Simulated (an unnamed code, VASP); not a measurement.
Given: the input of a run of the unnamed code on BeTe.

File input.yaml:

```yaml
crystal:
  lattice:
    - [0.0, 2.68031, 2.68031]
    - [2.68031, 0.0, 2.68031]
    - [2.68031, 2.68031, 0.0]
  atoms:
    - { symbol: Be, position: [0.5, 0.5, 0.5] }
    - { symbol: Te, position: [0.0, 0.0, 0.0] }
hamiltonian:
  xc: { exchange: pbe, correlation: pbe, exx: { coeff: 0.25, omega: 0.4 } }
  pseudopotentials: { kind: paw }
kpoints:
  mp_grid: { grid: [5, 5, 5] }
scf:
  occupations: { method: fermi_dirac, width: 0.05 }
output:
  forces: true
  stress: true
  eigenvalues: true
```

Potentials or basis: unnamed-code PAW.

The run is started by

```bash
$ dft run input.yaml --threads 2 --pin off --max-ram 5632MiB --backend cpu --events-out ev --progress --plain --runs-dir out
```

Set up the same calculation for VASP 6.6.1. Potentials there: VASP PAW PBE potentials, release 64 (Be, Te).

As run (the cutoff follows the program's own potentials):

The input POSCAR:

```
BeTe
1.0
    0.0000000000      2.6803100000      2.6803100000
    2.6803100000      0.0000000000      2.6803100000
    2.6803100000      2.6803100000      0.0000000000
Be Te
1 1
Direct
    0.5000000000      0.5000000000      0.5000000000
    0.0000000000      0.0000000000      0.0000000000
```

File INCAR.step1:

```
  PREC = Accurate
  ENCUT = 520
  EDIFF = 1E-5
  ISMEAR = -1
  SIGMA = 0.05
  LREAL = False
  LASPH = True
  NELM = 100
  ALGO = Normal
  ISIF = 2
  LWAVE = True
  LCHARG = False
  NBANDS = 11
  GGA = PE
```

INCAR.step2

```
  PREC = Accurate
  ENCUT = 520
  EDIFF = 1E-7
  ISMEAR = -1
  SIGMA = 0.05
  LREAL = False
  LASPH = True
  NELM = 100
  ALGO = Normal
  ISIF = 2
  LWAVE = False
  LCHARG = False
  GGA = PE
  LHFCALC = True
  AEXX = 0.25
  HFSCREEN = 0.4
  PRECFOCK = Normal
  NBANDS = 11
  ISTART = 1
```

KPOINTS

```
regular mesh
0
Gamma
  5 5 5
```

Potentials or basis: VASP PAW PBE potentials, release 64 (Be, Te).

Command:

```console
$ cat potpaw_PBE.64/Be/POTCAR potpaw_PBE.64/Te/POTCAR > POTCAR
$ cp INCAR.step1 INCAR
$ mpirun -np 1 vasp_std > vasp.out
$ cp INCAR.step2 INCAR
$ mpirun -np 1 vasp_std > vasp.out
```

Both were run:

|  | VASP | unnamed code | unnamed code less VASP |
| --- | --- | --- | --- |
| gap on the k mesh at the Fermi level (eV) | none | none | - |
| pressure (GPa) | -0.5 | -0.4 | +0.16 |

VASP's potentials were made for PBE, not for PBE-based screened hybrid. A gap of «none» marks a metal or a gap that the smearing closes. The functional is the same, so the differences come from potentials, cutoffs and numerics. VASP's potentials hold 8 valence electrons a cell and the unnamed code's 18, so a difference there can come from the potentials and not from the codes.

The k mesh is coarse, so the values compare programs but aren't converged. Neither program's run includes spin-orbit coupling.

How long it took:

|  | unnamed code | VASP |
| --- | --- | --- |
| wall time | 11 s | not given |
| run on | 2 threads | 1 core |
| processor | Arm Neoverse V1 | AMD EPYC 7R43 (Zen 3) |
| launch command | `dft run input.yaml --threads 2 --pin off --max-ram 5632MiB --backend cpu --events-out ev --progress --plain --runs-dir out` | `mpirun -np 1 vasp_std > vasp.out` |

Each time is that of a single run on a shared host, so it is rough. A run may also have computed things that aren't shown. The unnamed code was a development build.
